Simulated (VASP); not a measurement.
Wanted: the native input for a VASP 6.6.1 run.

```
Task                   : single point
Functional             : PBE
Potentials or basis    : VASP PAW PBE potentials, release 64 (Cu)
Cutoff                 : 600 eV
k mesh                 : 14 × 14 × 14
Occupations            : gaussian, width 0.1 eV
Spin                   : no spin polarisation
Dipole correction      : no
Further INCAR settings : ALGO = Normal; EDIFF = 1e-06; NBANDS = 12
```

The structure of Cu lies in POSCAR:

```
Cu
1.0
    0.0000000000      1.7909550000      1.7909550000
    1.7909550000      0.0000000000      1.7909550000
    1.7909550000      1.7909550000      0.0000000000
Cu
1
Direct
    0.0000000000      0.0000000000      0.0000000000
```

The input as run:

INCAR

```
ALGO     = Normal         # electronic algorithm
EDIFF    = 1E-6           # SCF threshold, eV
ENCUT    = 600            # plane-wave cutoff, eV
GGA      = PE             # functional
GGA_COMPAT= False        
ISIF     = 2              # what is computed and relaxed
ISMEAR   = 0              # smearing method
LASPH    = True           # aspherical terms in the spheres
LCHARG   = False          # write CHGCAR
LREAL    = False          # projectors in reciprocal space
LWAVE    = False          # write WAVECAR
NBANDS   = 12             # bands
NELM     = 120            # most SCF steps
PREC     = Accurate       # precision mode
SIGMA    = 0.1            # smearing width, eV
```

KPOINTS

```
k-points
0
Gamma
  14 14 14
```

Potentials or basis: VASP PAW PBE potentials, release 64 (Cu).

Command:

```bash
$ cat potpaw_PBE.64/Cu/POTCAR > POTCAR
$ mpirun -np 1 vasp_std > vasp.out
```

It gave:

```json
{
  "Pressure": "6.9 GPa",
  "Band gap on the k mesh": "zero (an odd number of electrons rules out a gap without spin polarisation)"
}
```

Caveat: the cell stands under pressure.

It took 12 s on 1 thread of Intel Xeon 8481C, with other jobs on the host, peak memory 0.13 GiB.
